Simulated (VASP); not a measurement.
# S (Fm-3m) in VASP: single point with PBEsol

Aim: the single point of S with PBEsol.

Everything below comes from runs of VASP 6.6.1. Logs are shortened: lines on timing, memory, paths and dates and some standing lists are left out, and cuts for length are marked.

## 1. The cell of the first run

It takes space group Fm-3m (No. 225, cubic). The conventional cell has a = 2.996 Å, b = 2.996 Å, c = 2.996 Å, α = 90.00°, β = 90.00°, γ = 90.00°. Within 2.8 Å of S (site symmetry m-3m) lie 12 S at 2.12 Å.

This isn't the form of S at room conditions, which is orthorhombic, of S8 rings.

## 2. Single point, PBEsol (6.72 Å³/atom)

INCAR reads:

```
SYSTEM = S
  PREC = Accurate
  ENCUT = 500
  EDIFF = 1E-6
  ISMEAR = -1
  SIGMA = 0.08
  LREAL = .FALSE.
  LASPH = .TRUE.
  NELM = 120
  ALGO = Normal
  ISIF = 2
  LWAVE = .FALSE.
  LCHARG = .TRUE.
  GGA = PS
  LELF = .TRUE.
  LVHAR = .TRUE.
  NBANDS = 9
  GGA_COMPAT = .FALSE.
```

KPOINTS reads:

```
regular mesh
0
G
  18 18 18
  0 0 0
```

POSCAR reads:

```
S
1.0
    0.0000000000      1.4977781183      1.4977781183
    1.4977781183      0.0000000000      1.4977781183
    1.4977781183      1.4977781183      0.0000000000
S
1
Direct
    0.0000000000      0.0000000000      0.0000000000
```

Potentials or basis: VASP PAW PBE potentials, release 64 (S).

Launch:

```bash
$ cat potpaw_PBE.64/S/POTCAR > POTCAR
$ mpirun -np 1 vasp_std > vasp.out
```

OUTCAR:

```text
SYSTEM = S
   PREC = Accurate
   ENCUT = 500
   EDIFF = 1E-6
   ISMEAR = -1
   LREAL = .FALSE.
   LASPH = .TRUE.
   NELM = 120
   ISIF = 2
   GGA = PS

 ion  position               nearest neighbor table
   1  0.000  0.000  0.000-

  LATTYP: Found a face centered cubic cell.
 ALAT       =     2.9955562366

  Lattice vectors:

 A1 = (   0.0000000000,   1.4977781183,   1.4977781183)
 A2 = (   1.4977781183,   0.0000000000,   1.4977781183)
 A3 = (   1.4977781183,   1.4977781183,   0.0000000000)

Analysis of symmetry for initial positions (statically):
=====================================================================
 Subroutine PRICEL returns:
 Original cell was already a primitive cell.

 Routine SETGRP: Setting up the symmetry group for a
 face centered cubic supercell.

 Subroutine GETGRP returns: Found 48 space group operations
 (whereof 48 operations were pure point group operations)
 out of a pool of 48 trial point group operations.

The static configuration has the point symmetry O_h .

Analysis of symmetry for dynamics (positions and initial velocities):
=====================================================================
 Subroutine PRICEL returns:
 Original cell was already a primitive cell.

 Routine SETGRP: Setting up the symmetry group for a
 face centered cubic supercell.

 Subroutine GETGRP returns: Found 48 space group operations
 (whereof 48 operations were pure point group operations)
 out of a pool of 48 trial point group operations.

The dynamic configuration has the point symmetry O_h .

 Subroutine INISYM returns: Found 48 space group operations
 (whereof 48 operations are pure point group operations),
 and found     1 'primitive' translations

----------------------------------------------------------------------------------------

                                     Primitive cell

  volume of cell :       6.7200

  direct lattice vectors                    reciprocal lattice vectors
     0.000000000  1.497778118  1.497778118    -0.333827817  0.333827817  0.333827817
     1.497778118  0.000000000  1.497778118     0.333827817 -0.333827817  0.333827817
     1.497778118  1.497778118  0.000000000     0.333827817  0.333827817 -0.333827817

  length of vectors
     2.118178128  2.118178128  2.118178128     0.578206741  0.578206741  0.578206741

  position of ions in fractional coordinates (direct lattice)
     0.000000000  0.000000000  0.000000000

  ion indices of the primitive-cell ions
   primitive index   ion index
                 1           1

----------------------------------------------------------------------------------------

 KPOINTS: regular mesh

Automatic generation of k-mesh.
 Grid dimensions read from file:
 generate k-points for:   18   18   18

 Generating k-lattice:

  Cartesian coordinates                     Fractional coordinates (reciprocal lattice)
    -0.018545990  0.018545990  0.018545990     0.055555556  0.000000000  0.000000000
     0.018545990 -0.018545990  0.018545990     0.000000000  0.055555556  0.000000000
     0.018545990  0.018545990 -0.018545990     0.000000000  0.000000000  0.055555556

  Length of vectors
     0.032122597  0.032122597  0.032122597

  Shift w.r.t. Gamma in fractional coordinates (k-lattice)
     0.000000000  0.000000000  0.000000000

 Subroutine IBZKPT returns following result:
 ===========================================

 Found    195 irreducible k-points:

 Following reciprocal coordinates:
            Coordinates               Weight
  0.000000  0.000000  0.000000      1.000000
  0.055556  0.000000  0.000000      8.000000
  0.111111  0.000000  0.000000      8.000000
  0.166667  0.000000  0.000000      8.000000
  0.222222  0.000000  0.000000      8.000000
  0.277778  0.000000  0.000000      8.000000
[... 16 lines left out ...]
 -0.277778  0.055556  0.000000     24.000000
 -0.222222  0.055556  0.000000     24.000000
 [... further k-points ...]
   k-points           NKPTS =    195   k-points in BZ     NKDIM =    195   number of bands    NBANDS=      9
   number of dos      NEDOS =    301   number of ions     NIONS =      1
   total plane-waves  NPLWV =   4096
   dimension x,y,z NGX =    16 NGY =   16 NGZ =   16
   dimension x,y,z NGXF=    32 NGYF=   32 NGZF=   32
   ions per type =               1
   NGX,Y,Z   is equivalent  to a cutoff of  12.56, 12.56, 12.56 a.u.
   NGXF,Y,Z  is equivalent  to a cutoff of  25.12, 25.12, 25.12 a.u.
 SYSTEM =  S
   PREC   = accura    normal or accurate (medium, high low for compatibility)
   ISTART =      0    job   : 0-new  1-cont  2-samecut
   ICHARG =      2    charge: 1-file 2-atom 10-const
   ISPIN  =      1    spin polarized calculation?
   LNONCOLLINEAR =      F non collinear calculations
   LSORBIT =      F    spin-orbit coupling
   LASPH  =      T    aspherical Exc in radial PAW
   ENCUT  =  500.0 eV  36.75 Ry    6.06 a.u.   3.86  3.86  3.86*2*pi/ulx,y,z
   NELM   =    120;   NELMIN=  2; NELMDL= -5     # of ELM steps
   EDIFF  = 0.1E-05   stopping-criterion for ELM
   LREAL  =      F    real-space projection
[... 7 lines left out ...]
   TEBEG  =    0.0;   TEEND  =   0.0 temperature during run
   PSTRESS=    0.0 pullay stress
   NELECT =       6.0000    total number of electrons
   NUPDOWN=      -1.0000    fix difference up-down
   EMIN   =  10.00;   EMAX   =-10.00  energy-range for DOS
   EFERMI =   0.00;   METHOD = LEGACY
   ISMEAR =    -1;   SIGMA  =   0.08  broadening in eV -4-tet -1-fermi 0-gaus
   EFERMI_NEDOS =   21; number of points for ismear=-14 and -15
   IALGO  =     38    algorithm
   IMIX   =      4    mixing-type and parameters
     AMIX     =   0.40;   BMIX     =  1.00
     AMIX_MAG =   1.60;   BMIX_MAG =  1.00
  volume/ion in A,a.u.               =       6.72        45.35
  Fermi-wavevector in a.u.,A,eV,Ry     =   1.576405  2.978973 33.811189  2.485052
  Thomas-Fermi vector in A             =   2.677243
   LORBIT       =      0    0 simple, 1 ext, 2 COOP (PROOUT), +10 PAW based schemes
   GGA     = PS    functional components
   LHFCALC =     F    Hartree Fock is set to
   AEXX    =    0.0000 exact exchange contribution
   IVDW    =     0    specifies the selected vdW correction
   LEPSILON=     F    determine dielectric tensor
   LRPA    =     F    only Hartree local field effects (RPA)
 non-spin polarized calculation
  energy-cutoff  :      500.00
  volume of cell :        6.72
 maximum number of plane-waves:       180
   NGX =  7   NGY =  7   NGZ =  7

 number of electron       6.0000001 magnetization

 Free energy of the ion-electron system (eV)
  ---------------------------------------------------
  ext. energy  EPLUGINS =         0.00000000
  ---------------------------------------------------
  free energy    TOTEN  =         1.47252702 eV

  energy without entropy =        1.48143815  energy(sigma->0) =        1.47698259

 E-fermi :  25.1052     XC(G=0): -15.5777

 val. band max:       25.1007527939   @ k =   0.3333   0.2778   0.0556
 cond. band min:      25.1136138150   @ k =   0.5000   0.5000   0.0000
 fundamental gap:      0.0128610211
 Fermi energy:        25.1051724666

 k-point     1 :       0.0000    0.0000    0.0000
  band No.  band energies     occupation
      1      -4.6859      2.00000
      2      36.5310      0.00000
      3      36.5310      0.00000
      4      36.5310      0.00000
      5      37.4197      0.00000
      6      37.4197      0.00000
      7      37.4197      0.00000
      8      47.0016      0.00000
      9      48.7917      0.00000

 k-point     2 :       0.0556    0.0000    0.0000
  band No.  band energies     occupation
      1      -4.5403      2.00000
      2      33.6329      0.00000
      3      35.5433      0.00000
      4      35.5433      0.00000
      5      38.5941      0.00000
      6      38.5941      0.00000
      7      39.1874      0.00000
      8      48.1112      0.00000
      9      48.1702      0.00000

 k-point     3 :       0.1111    0.0000    0.0000
  band No.  band energies     occupation
      1      -4.1044      2.00000
      2      29.8968      0.00000
      3      34.4339      0.00000
      4      34.4339      0.00000
      5      40.0721      0.00000
      6      40.1638      0.00000
      7      40.1638      0.00000
      8      46.6982      0.00000
      9      46.6982      0.00000

 k-point     4 :       0.1667    0.0000    0.0000
  band No.  band energies     occupation
      1      -3.3793      2.00000
      2      26.0894      0.00001
      3      33.5392      0.00000
      4      33.5392      0.00000
      5      40.3286      0.00000
      6      41.2127      0.00000
      7      41.2127      0.00000
      8      45.8165      0.00000
      9      45.8165      0.00000

 k-point     5 :       0.2222    0.0000    0.0000
  band No.  band energies     occupation
      1      -2.3678      2.00000
      2      22.3768      2.00000
      3      32.8753      0.00000
      4      32.8753      0.00000
      5      40.3955      0.00000
      6      40.6890      0.00000
      7      40.6890      0.00000
      8      46.8134      0.00000
      9      46.8134      0.00000

 k-point     6 :       0.2778    0.0000    0.0000
  band No.  band energies     occupation
      1      -1.0729      2.00000
      2      18.8305      2.00000
      3      32.4385      0.00000
      4      32.4385      0.00000
      5      39.3367      0.00000
      6      39.3367      0.00000
      7      40.4610      0.00000
      8      48.8936      0.00000
      9      49.0536      0.00000
[... 169 lines left out ...]
 k-point    21 :      -0.3889    0.0556    0.0000
  band No.  band energies     occupation
      1       3.1508      2.00000
      2      11.4972      2.00000
      3      29.9389      0.00000
      4      32.4927      0.00000
      5      36.4449      0.00000
      6      37.0057      0.00000
      7      41.6720      0.00000
      8      47.0215      0.00000
      9      53.8738      0.00000

 k-point    22 :      -0.3333    0.0556    0.0000
  band No.  band energies     occupation
      1       1.2134      2.00000
      2      14.5364      2.00000
      3      29.7731      0.00000
      4      33.1488      0.00000
      5      36.8478      0.00000
      6      38.2314      0.00000
      7      41.4113      0.00000
      8      48.0974      0.00000
      9      50.8863      0.00000

 k-point    23 :      -0.2778    0.0556    0.0000
  band No.  band energies     occupation
      1      -0.4518      2.00000
      2      17.8032      2.00000
      3      29.8402      0.00000
      4      33.7436      0.00000
      5      37.7512      0.00000
      6      39.6618      0.00000
      7      41.2212      0.00000
      8      48.0388      0.00000
      9      49.1635      0.00000

 k-point    24 :      -0.2222    0.0556    0.0000
  band No.  band energies     occupation
      1      -1.8395      2.00000
      2      21.2771      2.00000
      3      30.1480      0.00000
      4      34.3506      0.00000
      5      38.9479      0.00000
      6      40.9794      0.00000
      7      41.2985      0.00000
      8      45.5659      0.00000
      9      48.4130      0.00000

 [... further k-points ...]

------------------------ aborting loop because EDIFF is reached ----------------------------------------

  FORCE on cell =-STRESS in cart. coord.  units (eV):
  Direction    XX          YY          ZZ          XY          YZ          ZX
  --------------------------------------------------------------------------------------
  -------------------------------------------------------------------------------------
  Total       15.0051990     15.0051990     15.0051990     -0.0000000      0.0000000     -0.0000000
  in kB     3577.5021282   3577.5021282   3577.5021282     -0.0000000      0.0000000     -0.0000000
  external PRESSURE =    3577.5021282 kB  Pullay stress =       0.0000000 kB

 VOLUME and BASIS-vectors are now :
 -----------------------------------------------------------------------------
  energy-cutoff  :      500.00
  volume of cell :        6.72
      direct lattice vectors                 reciprocal lattice vectors
     0.000000000  1.497778118  1.497778118    -0.333827817  0.333827817  0.333827817
     1.497778118  0.000000000  1.497778118     0.333827817 -0.333827817  0.333827817
     1.497778118  1.497778118  0.000000000     0.333827817  0.333827817 -0.333827817

 POSITION                                       TOTAL-FORCE (eV/Angst)
 -----------------------------------------------------------------------------------
      0.00000      0.00000      0.00000         0.000000     -0.000000      0.000000
 -----------------------------------------------------------------------------------
    total drift:                               -0.000000     -0.000000     -0.000000

  FREE ENERGIE OF THE ION-ELECTRON SYSTEM (eV)
  ---------------------------------------------------
  free  energy   TOTEN  =         1.4725270193 eV

  energy  without entropy=        1.4814381547  energy(sigma->0) =        1.47698259
```

Wall time 5.6 s (1 thread of Intel Xeon 8481C, shared host); peak memory 0.12 GiB.

Results:

```yaml
Free_energy: 1.4725 eV
Pressure: 357.8 GPa
Band_gap_on_the_k_mesh: zero (bands 3 and 4 overlap by 20.05 eV)
```

Levels at points of the mesh, in eV from the Fermi level:
| k point | band 1 | band 2 | band 3 | band 4 | band 5 | band 6 | band 7 |
| --- | --- | --- | --- | --- | --- | --- | --- |
| (0.00, 0.00, 0.00) | -29.79 | 11.43 | 11.43 | 11.43 | 12.31 | 12.31 | 12.31 |
| (0.50, 0.00, 0.00) | -18.32 | -18.20 | 7.15 | 7.15 | 10.64 | 10.64 | 16.13 |
| (0.50, 0.50, 0.00) | -15.62 | -13.15 | -1.60 | -1.60 | 0.01 | 5.54 | 33.91 |

Caveat: the cell stands under pressure; the PAW data sets were made with another functional, which shifts forces and pressure a little.
